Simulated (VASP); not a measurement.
Wanted: the native input for a VASP 6.6.1 run.

* Task: relaxation of cell and atoms
* Functional: LDA
* Potentials or basis: VASP PAW LDA potentials, release 64 (Hf_pv, Te, S)
* Cutoff: 500 eV
* k mesh: 6 × 6 × 4
* Occupations: fermi-dirac, width 0.05 eV
* Spin: no spin polarisation
* Target pressure: 40 GPa
* Dipole correction: no
* Further INCAR settings: ALGO = Normal; EDIFF = 1e-07; IBRION = 2; EDIFFG = -0.01; NSW = 80; ISIF = 3

The structure of HfTeS lies in POSCAR:

```
HfTeS
1.0
    3.8153823500      0.0000000000      0.0000000000
   -1.9076911800      3.3042180400      0.0000000000
    0.0000000000      0.0000000000      6.6061161900
Hf Te S
1 1 1
Direct
    0.3333333300      0.6666666700      0.0298615300
    0.0000000000      0.0000000000      0.7474252100
    0.6666666700      0.3333333300      0.2227142600
```

One way to write it, as run:

INCAR

```
PREC = Accurate ; ENCUT = 500
EDIFF = 1E-7 ; ISMEAR = -1
SIGMA = 0.05 ; LREAL = False
LASPH = True ; NELM = 120
ALGO = Normal ; ISIF = 3
LWAVE = False ; LCHARG = False
IBRION = 2 ; NSW = 80
EDIFFG = -0.01 ; PSTRESS = 400.0
GGA_COMPAT = False ; NELMIN = 4
```

KPOINTS

```
Automatic mesh
0
Gamma
  6 6 4
```

Potentials or basis: VASP PAW LDA potentials, release 64 (Hf_pv, Te, S).

The run is started by

```console
$ cat potpaw_LDA.64/Hf_pv/POTCAR potpaw_LDA.64/Te/POTCAR potpaw_LDA.64/S/POTCAR > POTCAR
$ mpirun -np 1 vasp_std > vasp.out
```

It gave:

```yaml
Relaxed_volume: 16.38 Å³/atom
Relaxed_cell: a = 3.173 Å, b = 3.173 Å, c = 5.633 Å, α = 90.00°, β = 90.00°, γ = 120.00°
Space_group_after_relaxing_to_0.05_Å: P3m1 (No. 156)
Energy_change_on_relaxing_the_enthalpy_is_what_falls: +629.2 meV/atom
Ionic_steps: 23
Pressure_after_relaxing: 40.0 GPa
Largest_force_after_relaxing: 0.006 eV/Å
Band_gap_on_the_k_mesh: zero (band 11 reaches 12.13 eV, above the bottom of band 12 at 9.98 eV)
```

Caveat: the cell is relaxed towards a set pressure, so the enthalpy falls and the energy may rise; the volume moved by over 15 % at a fixed basis, so the end points are rough; spin-orbit coupling is left out, which moves the levels of the heavy elements.

Run time: 8.5 min on 1 thread of AMD EPYC 7R13 (shared host), peak memory 0.17 GiB.
